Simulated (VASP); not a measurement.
# CoPtO2 (R-3m) in VASP: further runs

The runs below take CoPtO2 through single point, with PBEsol.

All numbers are computed with VASP 6.6.1; they aren't measurements. Logs are shortened: lines on timing, memory, paths and dates and some standing lists are left out, and cuts for length are marked.

### 1 The cell of the first run

Symmetry: R-3m, No. 166, trigonal system. Conventional cell: a = 2.923 Å, b = 2.923 Å, c = 17.360 Å, α = 90.00°, β = 90.00°, γ = 120.00°. Co (site symmetry -3m) has 6 O at 1.92 Å within 2.5 Å. Pt (site symmetry -3m) has 2 O at 1.98 Å within 2.6 Å. O (site symmetry 3m) has 3 Co at 1.92 Å and 1 Pt at 1.98 Å and 3 O at 2.49 Å within 2.5 Å.

### 2 Single point, PBEsol (biaxial strain in the a-b plane: +4.0 %, then relaxed in part)

The input, INCAR:

```
SYSTEM = CoPtO2
  PREC = Accurate
  ENCUT = 520
  EDIFF = 1E-7
  ISMEAR = 0
  SIGMA = 0.1
  LREAL = .False.
  LASPH = .True.
  NELM = 100
  ALGO = Normal
  ISIF = 2
  LWAVE = .False.
  LCHARG = .False.
  GGA = PS
  NBANDS = 58
```

The input, KPOINTS:

```
Automatic mesh
0
Gamma
  12 12 2
  0 0 0
```

The input, POSCAR:

```
CoPtO2
1.0
    2.9225904477      0.0000000000      0.0000000000
   -1.4612952239      2.5310375726      0.0000000000
    0.0000000000      0.0000000000     17.3602331886
Co Pt O
3 3 6
Direct
    0.6666666667      0.3333333333      0.8333333333
    0.3333333333      0.6666666667      0.1666666667
    0.0000000000      0.0000000000      0.5000000000
    0.0000000000      0.0000000000      0.0000000000
    0.6666666667      0.3333333333      0.3333333333
    0.3333333333      0.6666666667      0.6666666667
    0.0000000000      0.0000000000      0.8859939635
    0.3333333333      0.6666666667      0.7806727031
    0.6666666667      0.3333333333      0.2193272969
    0.0000000000      0.0000000000      0.1140060365
    0.3333333333      0.6666666667      0.5526606302
    0.6666666667      0.3333333333      0.4473393698
```

Potentials or basis: VASP PAW PBE potentials, release 64 (Co, Pt, O).

Run with:

```sh
$ cat potpaw_PBE.64/Co/POTCAR potpaw_PBE.64/Pt/POTCAR potpaw_PBE.64/O/POTCAR > POTCAR
$ mpirun -np 1 vasp_std > vasp.out
```

OUTCAR:

```text
SYSTEM = CoPtO2
   PREC = Accurate
   ENCUT = 520
   EDIFF = 1E-7
   ISMEAR = 0
   LREAL = .False.
   LASPH = .True.
   NELM = 100
   ISIF = 2
   GGA = PS

 ion  position               nearest neighbor table
   1  0.667  0.333  0.833-   8 1.92   7 1.92   8 1.92   7 1.92   7 1.92   8 1.92
   2  0.333  0.667  0.167-   9 1.92  10 1.92   9 1.92  10 1.92  10 1.92   9 1.92
   3  0.000  0.000  0.500-  11 1.92  12 1.92  12 1.92  11 1.92  12 1.92  11 1.92
   4  0.000  0.000  0.000-   7 1.98  10 1.98
   5  0.667  0.333  0.333-   9 1.98  12 1.98
   6  0.333  0.667  0.667-   8 1.98  11 1.98
   7  0.000  0.000  0.886-   1 1.92   1 1.92   1 1.92   4 1.98
   8  0.333  0.667  0.781-   1 1.92   1 1.92   1 1.92   6 1.98
   9  0.667  0.333  0.219-   2 1.92   2 1.92   2 1.92   5 1.98
  10  0.000  0.000  0.114-   2 1.92   2 1.92   2 1.92   4 1.98
  11  0.333  0.667  0.553-   3 1.92   3 1.92   3 1.92   6 1.98
  12  0.667  0.333  0.447-   3 1.92   3 1.92   3 1.92   5 1.98

  LATTYP: Found a hexagonal cell.
 ALAT       =     2.9225904477
 C/A-ratio  =     5.9400157153

  Lattice vectors:

 A1 = (   2.9225904477,   0.0000000000,   0.0000000000)
 A2 = (  -1.4612952239,   2.5310375726,   0.0000000000)
 A3 = (   0.0000000000,   0.0000000000,  17.3602331886)

Analysis of symmetry for initial positions (statically):
=====================================================================
 Subroutine PRICEL returns following result:

  LATTYP: Found a trigonal (rhomboedric) cell.
 ALAT       =     6.0277349834
 COS(alpha) =     0.8824567685

  Lattice vectors:

 A1 = (   1.4612952242,  -0.8436791910,  -5.7867443974)
 A2 = (  -1.4612952244,  -0.8436791905,  -5.7867443939)
 A3 = (   0.0000000003,   1.6873583816,  -5.7867443974)

   3 primitive cells build up your supercell.

 Routine SETGRP: Setting up the symmetry group for a
 hexagonal supercell.

 Subroutine GETGRP returns: Found 12 space group operations
 (whereof 12 operations were pure point group operations)
 out of a pool of 24 trial point group operations.

The static configuration has the point symmetry D_3d.

Analysis of symmetry for dynamics (positions and initial velocities):
=====================================================================
 Subroutine PRICEL returns following result:

  LATTYP: Found a trigonal (rhomboedric) cell.
 ALAT       =     6.0277349834
 COS(alpha) =     0.8824567685

  Lattice vectors:

 A1 = (   1.4612952242,  -0.8436791910,  -5.7867443974)
 A2 = (  -1.4612952244,  -0.8436791905,  -5.7867443939)
 A3 = (   0.0000000003,   1.6873583816,  -5.7867443974)

   3 primitive cells build up your supercell.

 Routine SETGRP: Setting up the symmetry group for a
 hexagonal supercell.

 Subroutine GETGRP returns: Found 12 space group operations
 (whereof 12 operations were pure point group operations)
 out of a pool of 24 trial point group operations.

The dynamic configuration has the point symmetry D_3d.

 Subroutine INISYM returns: Found 12 space group operations
 (whereof 12 operations are pure point group operations),
 and found     3 'primitive' translations

----------------------------------------------------------------------------------------

                                     Primitive cell

  volume of cell :      42.8056

  direct lattice vectors                    reciprocal lattice vectors
     1.461295224 -0.843679191 -5.786744397     0.342162208 -0.197547443 -0.057602913
    -1.461295224 -0.843679191 -5.786744394    -0.342162208 -0.197547443 -0.057602913
     0.000000000  1.687358382 -5.786744397    -0.000000000  0.395094886 -0.057602913

  length of vectors
     6.027734983  6.027734980  6.027734983     0.399271917  0.399271918  0.399271918

  position of ions in fractional coordinates (direct lattice)
     0.500000000  0.500000000  0.500000000
     0.000000000  0.000000000  0.000000000
     0.114006036  0.114006036  0.114006036
     0.885993963  0.885993963  0.885993963

  ion indices of the primitive-cell ions
   primitive index   ion index
                 1           1
                 2           4
                 3           9
                 4          12

----------------------------------------------------------------------------------------

 KPOINTS: Automatic mesh

Automatic generation of k-mesh.
 Grid dimensions read from file:
 generate k-points for:   12   12    2

 Generating k-lattice:

  Cartesian coordinates                     Fractional coordinates (reciprocal lattice)
     0.028513517  0.016462287  0.000000000     0.083333333  0.000000000  0.000000000
     0.000000000  0.032924574  0.000000000     0.000000000  0.083333333  0.000000000
     0.000000000  0.000000000  0.028801456     0.000000000  0.000000000  0.500000000

  Length of vectors
     0.032924574  0.032924574  0.028801456

  Shift w.r.t. Gamma in fractional coordinates (k-lattice)
     0.000000000  0.000000000  0.000000000

 Subroutine IBZKPT returns following result:
 ===========================================

 Found     38 irreducible k-points:

 Following reciprocal coordinates:
            Coordinates               Weight
  0.000000  0.000000  0.000000      1.000000
  0.083333  0.000000  0.000000      6.000000
  0.166667  0.000000  0.000000      6.000000
  0.250000  0.000000  0.000000      6.000000
  0.333333  0.000000  0.000000      6.000000
  0.416667  0.000000  0.000000      6.000000
[... 16 lines left out ...]
  0.250000  0.000000  0.500000      6.000000
  0.333333  0.000000  0.500000      6.000000
 [... further k-points ...]
   k-points           NKPTS =     38   k-points in BZ     NKDIM =     38   number of bands    NBANDS=     58
   number of dos      NEDOS =    301   number of ions     NIONS =     12
   total plane-waves  NPLWV =  80640
   dimension x,y,z NGX =    24 NGY =   24 NGZ =  140
   dimension x,y,z NGXF=    48 NGYF=   48 NGZF=  280
   ions per type =               3   3   6
   NGX,Y,Z   is equivalent  to a cutoff of  13.65, 13.65, 13.41 a.u.
   NGXF,Y,Z  is equivalent  to a cutoff of  27.30, 27.30, 26.81 a.u.
 SYSTEM =  CoPtO2
   PREC   = accura    normal or accurate (medium, high low for compatibility)
   ISTART =      0    job   : 0-new  1-cont  2-samecut
   ICHARG =      2    charge: 1-file 2-atom 10-const
   ISPIN  =      1    spin polarized calculation?
   LNONCOLLINEAR =      F non collinear calculations
   LSORBIT =      F    spin-orbit coupling
   LASPH  =      T    aspherical Exc in radial PAW
   ENCUT  =  520.0 eV  38.22 Ry    6.18 a.u.   5.43  5.43 32.28*2*pi/ulx,y,z
   NELM   =    100;   NELMIN=  2; NELMDL= -5     # of ELM steps
   EDIFF  = 0.1E-06   stopping-criterion for ELM
   LREAL  =      F    real-space projection
   EDIFFG = 0.1E-05   stopping-criterion for IOM
   NSW    =      0    number of steps for IOM
   IBRION =     -1    ionic relax: 0-MD 1-quasi-New 2-CG
   NFREE  =      0    steps in history (QN), initial steepest desc. (CG)
   ISIF   =      2    stress and relaxation
   ISYM   =      2    0-nonsym 1-usesym 2-fastsym
   POTIM  = 0.5000    time-step for ionic-motion
   TEBEG  =    0.0;   TEEND  =   0.0 temperature during run
   PSTRESS=    0.0 pullay stress
   NELECT =      93.0000    total number of electrons
   NUPDOWN=      -1.0000    fix difference up-down
   EMIN   =  10.00;   EMAX   =-10.00  energy-range for DOS
   EFERMI =   0.00;   METHOD = LEGACY
   ISMEAR =     0;   SIGMA  =   0.10  broadening in eV -4-tet -1-fermi 0-gaus
   EFERMI_NEDOS =   21; number of points for ismear=-14 and -15
   IALGO  =     38    algorithm
   IMIX   =      4    mixing-type and parameters
     AMIX     =   0.40;   BMIX     =  1.00
     AMIX_MAG =   1.60;   BMIX_MAG =  1.00
  volume/ion in A,a.u.               =      10.70        72.22
  Fermi-wavevector in a.u.,A,eV,Ry     =   1.470150  2.778181 29.406847  2.161342
  Thomas-Fermi vector in A             =   2.585442
   LORBIT       =      0    0 simple, 1 ext, 2 COOP (PROOUT), +10 PAW based schemes
   GGA     = PS    functional components
   LHFCALC =     F    Hartree Fock is set to
   AEXX    =    0.0000 exact exchange contribution
   IVDW    =     0    specifies the selected vdW correction
   LEPSILON=     F    determine dielectric tensor
   LRPA    =     F    only Hartree local field effects (RPA)
 non-spin polarized calculation
 Gauss-broadening in eV      SIGMA  =   0.10
  energy-cutoff  :      520.00
  volume of cell :      128.42
 maximum number of plane-waves:      3533
 NGX is ok and might be reduce to    24

 number of electron      92.9999969 magnetization

 Free energy of the ion-electron system (eV)
  ---------------------------------------------------
  ext. energy  EPLUGINS =         0.00000000
  ---------------------------------------------------
  free energy    TOTEN  =       -85.66251835 eV

  energy without entropy =      -85.63517978  energy(sigma->0) =      -85.64884906

 E-fermi :   7.9621     XC(G=0): -12.6708

 val. band max:        7.9539692470   @ k =   0.3333   0.0833   0.5000
 cond. band min:       7.9817234688   @ k =   0.4167   0.0000   0.0000
 fundamental gap:      0.0277542218
 Fermi energy:         7.9620900130

 k-point     1 :       0.0000    0.0000    0.0000
  band No.  band energies     occupation
      1     -13.3831      2.00000
      2     -13.1945      2.00000
      3     -13.1945      2.00000
      4     -11.6200      2.00000
      5     -11.6200      2.00000
      6     -11.3023      2.00000
[... 50 lines left out ...]
     57      11.4941      0.00000
     58      13.0644      0.00000

 k-point     2 :       0.0833    0.0000    0.0000
  band No.  band energies     occupation
      1     -13.3119      2.00000
      2     -13.1228      2.00000
      3     -13.1224      2.00000
      4     -11.6151      2.00000
      5     -11.6146      2.00000
      6     -11.3019      2.00000
[... 1337 lines left out ...]
      2     -12.4154      2.00000
      3     -12.1810      2.00000
      4     -11.7278      2.00000
      5     -11.4379      2.00000
      6     -11.4180      2.00000
[... 50 lines left out ...]
     57      12.0590      0.00000
     58      16.1265      0.00000

 [... further k-points ...]

------------------------ aborting loop because EDIFF is reached ----------------------------------------

  FORCE on cell =-STRESS in cart. coord.  units (eV):
  Direction    XX          YY          ZZ          XY          YZ          ZX
  --------------------------------------------------------------------------------------
  -------------------------------------------------------------------------------------
  Total      -12.2013527    -12.2013527      0.5425264      0.0000000     -0.0000000     -0.0000000
  in kB     -152.2286709   -152.2286709      6.7687640      0.0000000     -0.0000000     -0.0000000
  external PRESSURE =     -99.2295260 kB  Pullay stress =       0.0000000 kB

 VOLUME and BASIS-vectors are now :
 -----------------------------------------------------------------------------
  energy-cutoff  :      520.00
  volume of cell :      128.42
      direct lattice vectors                 reciprocal lattice vectors
     2.922590448  0.000000000  0.000000000     0.342162208  0.197547443  0.000000000
    -1.461295224  2.531037573  0.000000000     0.000000000  0.395094886  0.000000000
     0.000000000  0.000000000 17.360233189     0.000000000  0.000000000  0.057602913

 POSITION                                       TOTAL-FORCE (eV/Angst)
 -----------------------------------------------------------------------------------
      1.46130      0.84368     14.46686         0.000000      0.000000     -0.000000
     -0.00000      1.68736      2.89337         0.000000      0.000000      0.000000
      0.00000      0.00000      8.68012         0.000000      0.000000      0.000000
      0.00000      0.00000      0.00000         0.000000      0.000000      0.000000
      1.46130      0.84368      5.78674         0.000000      0.000000      0.000000
     -0.00000      1.68736     11.57349        -0.000000      0.000000      0.000000
      0.00000      0.00000     15.38106         0.000000     -0.000000     -0.018409
     -0.00000      1.68736     13.55266        -0.000000      0.000000      0.018409
      1.46130      0.84368      3.80757         0.000000     -0.000000     -0.018409
      0.00000      0.00000      1.97917        -0.000000      0.000000      0.018409
     -0.00000      1.68736      9.59432        -0.000000     -0.000000     -0.018409
      1.46130      0.84368      7.76592         0.000000      0.000000      0.018409
 -----------------------------------------------------------------------------------
    total drift:                               -0.000000      0.000000      0.000000

  FREE ENERGIE OF THE ION-ELECTRON SYSTEM (eV)
  ---------------------------------------------------
  free  energy   TOTEN  =       -85.6625183463 eV

  energy  without entropy=      -85.6351797783  energy(sigma->0) =      -85.64884906
```

It took 3.1 min on 1 thread of Intel Xeon 6975P-C (Granite Rapids), shared host; peak memory 0.41 GiB.

Results:

* Free energy: -85.6625 eV
* Pressure: -9.9 GPa
* Largest force: 0.018 eV/Å
* Band gap on the k mesh: zero (an odd number of electrons rules out a gap without spin polarisation)

Forces in eV/Å, atoms in the order of the input:
```
Co   0.000  0.000  0.000
Co   0.000  0.000  0.000
Co   0.000  0.000  0.000
Pt   0.000  0.000  0.000
Pt   0.000  0.000  0.000
Pt   0.000  0.000  0.000
O    0.000  0.000 -0.018
O    0.000  0.000  0.018
O    0.000  0.000 -0.018
O    0.000  0.000  0.018
O    0.000  0.000 -0.018
O    0.000  0.000  0.018
```

Stress tensor (GPa, compression positive):
```
-15.22   0.00   0.00
  0.00 -15.22   0.00
  0.00   0.00   0.68
```

Caveat: the cell differs from its parent crystal (biaxial strain in the a-b plane: +4.0 %, then relaxed in part); the stress differs along the axes, from -15 to 1 GPa; the PAW data sets were made with another functional, which shifts forces and pressure a little; spin-orbit coupling is left out, which moves the levels of the heavy elements; an odd number of electrons without spin polarisation forces a metal; a magnetic or distorted state may lie lower; the run has no spin polarisation; semilocal functionals often make such compounds metallic where correlation or magnetic order opens a gap, which also shifts bond lengths. Spin polarisation is off, so any magnetic state and its effect on volume and gap are missing.

### 3 Single point, PBEsol (biaxial strain in the a-b plane: +6.0 %)

The input, INCAR:

```
SYSTEM = CoPtO2
ALGO = Normal ; EDIFF = 1E-6
ENCUT = 520 ; GGA = PS
ISIF = 2 ; ISMEAR = 0
LASPH = .TRUE. ; LCHARG = .FALSE.
LREAL = .FALSE. ; LWAVE = .FALSE.
NBANDS = 58 ; NELM = 100
PREC = Accurate ; SIGMA = 0.1
```

The input, KPOINTS:

```
k-points
0
G
  12 12 2
  0 0 0
```

POSCAR, as its differences from that of step 2:

```diff
@@ -2,5 +2,5 @@
 1.0
-    2.9225904477      0.0000000000      0.0000000000
-   -1.4612952239      2.5310375726      0.0000000000
-    0.0000000000      0.0000000000     17.3602331886
+    2.9787941102      0.0000000000      0.0000000000
+   -1.4893970551      2.5797113721      0.0000000000
+    0.0000000000      0.0000000000     17.0595412042
 Co Pt O
```

Potentials or basis: VASP PAW PBE potentials, release 64 (Co, Pt, O).

Run with:

```sh
$ cat potpaw_PBE.64/Co/POTCAR potpaw_PBE.64/Pt/POTCAR potpaw_PBE.64/O/POTCAR > POTCAR
$ mpirun -np 1 vasp_std > vasp.out
```

Wall time 3.1 min (1 thread of Intel Xeon 6975P-C (Granite Rapids), shared host); peak memory 0.4 GiB.

Results (log left out):

| Property | Result |
| --- | --- |
| Free energy | -85.0548 eV |
| Pressure | -10.9 GPa |
| Largest force | 0.613 eV/Å |
| Band gap on the k mesh | zero (an odd number of electrons rules out a gap without spin polarisation) |

Forces on the atoms (eV/Å):
```
Co   0.000  0.000  0.000
Co   0.000  0.000  0.000
Co   0.000  0.000  0.000
Pt   0.000  0.000  0.000
Pt   0.000  0.000  0.000
Pt   0.000  0.000  0.000
O    0.000  0.000 -0.613
O    0.000  0.000  0.613
O    0.000  0.000 -0.613
O    0.000  0.000  0.613
O    0.000  0.000 -0.613
O    0.000  0.000  0.613
```

Stress tensor (GPa, compression positive):
```
-20.38   0.00   0.00
  0.00 -20.38   0.00
  0.00   0.00   7.95
```

Levels at points of the mesh, in eV from the Fermi level:
```csv
k point,band 46,band 47,band 48,band 49,band 50,band 51
"(0.00, 0.00, 0.00)",-0.83,-0.58,-0.58,1.57,1.57,1.57
"(0.50, 0.00, 0.00)",0.13,0.51,0.51,1.39,1.39,1.52
"(0.00, 0.00, 0.50)",-0.55,-0.54,-0.54,1.40,1.40,1.83
"(0.50, 0.00, 0.50)",0.22,0.22,0.74,1.24,1.32,1.66
```

Caveat: the cell differs from its parent crystal (biaxial strain in the a-b plane: +6.0 %); the stress differs along the axes, from -20 to 8 GPa; the PAW data sets were made with another functional, which shifts forces and pressure a little; spin-orbit coupling is left out, which moves the levels of the heavy elements; an odd number of electrons without spin polarisation forces a metal; a magnetic or distorted state may lie lower; the run has no spin polarisation; semilocal functionals often make such compounds metallic where correlation or magnetic order opens a gap, which also shifts bond lengths. Spin polarisation is off, so any magnetic state and its effect on volume and gap are missing.

[end of part 1 of 2]

The gap in the log of VASP goes by the Fermi energy; the results here count the filled bands.